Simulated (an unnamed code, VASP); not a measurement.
## Two plane-wave programs on SiBiS

Contents of INCAR:

```
PREC = Accurate ; ENCUT = 600
EDIFF = 1E-6 ; ISMEAR = 0
SIGMA = 0.1 ; LREAL = False
LASPH = True ; NELM = 60
ALGO = Normal ; ISIF = 3
LWAVE = False ; LCHARG = False
GGA = PE ; IBRION = 2
NSW = 90 ; EDIFFG = -0.04
```

The input KPOINTS:

```
regular mesh
0
Gamma
  3 3 4
```

Contents of POSCAR:

```
SiBiS
1.0
    6.2442795900      0.0000000000      0.0000000000
   -3.1221398000      5.4077047500      0.0000000000
    0.0000000000      0.0000000000      4.7678107000
Si Bi S
2 2 2
Direct
    0.3333333300      0.6666666700      0.7500000000
    0.6666666700      0.3333333300      0.2500000000
    0.3333333300      0.6666666700      0.2500000000
    0.6666666700      0.3333333300      0.7500000000
    0.0000000000      0.0000000000      0.0000000000
    0.0000000000      0.0000000000      0.5000000000
```

Input for the unnamed code:

```yaml
crystal:
  lattice:
    - [6.24427959, 0.0, 0.0]
    - [-3.1221398, 5.40770475, 0.0]
    - [0.0, 0.0, 4.7678107]
  atoms:
    - { symbol: Si, position: [0.33333333, 0.66666667, 0.75] }
    - { symbol: Si, position: [0.66666667, 0.33333333, 0.25] }
    - { symbol: Bi, position: [0.33333333, 0.66666667, 0.25] }
    - { symbol: Bi, position: [0.66666667, 0.33333333, 0.75] }
    - { symbol: S, position: [0.0, 0.0, 0.0] }
    - { symbol: S, position: [0.0, 0.0, 0.5] }
basis:
  ecutwfc: 420
kpoints:
  mp_grid: { grid: [3, 3, 4] }
hamiltonian:
  xc: pbe
scf:
  occupations: { method: gaussian, width: 0.1 }
  lower_state_search: "off"
output:
  forces: true
  stress: true
  eigenvalues: true
relax:
  adjacent_minimum: "off"
  f_tol: 0.04
  max_steps: 70
  cell: { stress_tol: 0.4 }
```

Alike in both runs: task relaxation of cell and atoms; functional PBE; k mesh 3 × 3 × 4; occupations gaussian, width 0.1 eV; no spin polarisation.

|  | VASP | unnamed code |
| --- | --- | --- |
| version | VASP 6.6.1 | unnamed code |
| potentials or method | VASP PAW PBE potentials, release 64 (Si, Bi_d, S), cutoff 600 eV | scalar-relativistic, plane waves, PAW |
| valence electrons in the cell | 50 | 50 |

```csv
,VASP,unnamed code,unnamed code less VASP
"gap on the k mesh at the Fermi level, each at its own relaxed structure (eV)",none,none,-
relaxed volume (Å³/atom),21.31,21.30,-0.007
relaxed cell length with the largest relative difference (Å),5.599,5.593,-0.0060
```

A gap of «none» marks a metal or a gap that the smearing closes.

The k mesh is coarse, so the values compare programs but aren't converged. Spin-orbit coupling is off throughout. Noted on VASP's run: the volume moved by over 15 %.

Cost of the runs:

- unnamed code: 37 s of wall time on 1 thread of an Arm Neoverse V1, started by `dft run input.yaml --threads 1 --pin off --max-ram 2560MiB --backend cpu --events-out ev --progress --plain --runs-dir out`.

Each time is that of a single run on a host shared with other jobs, which can slow it. The unnamed code's time covers its whole relaxation, of 11 steps. The unnamed code was a development build.
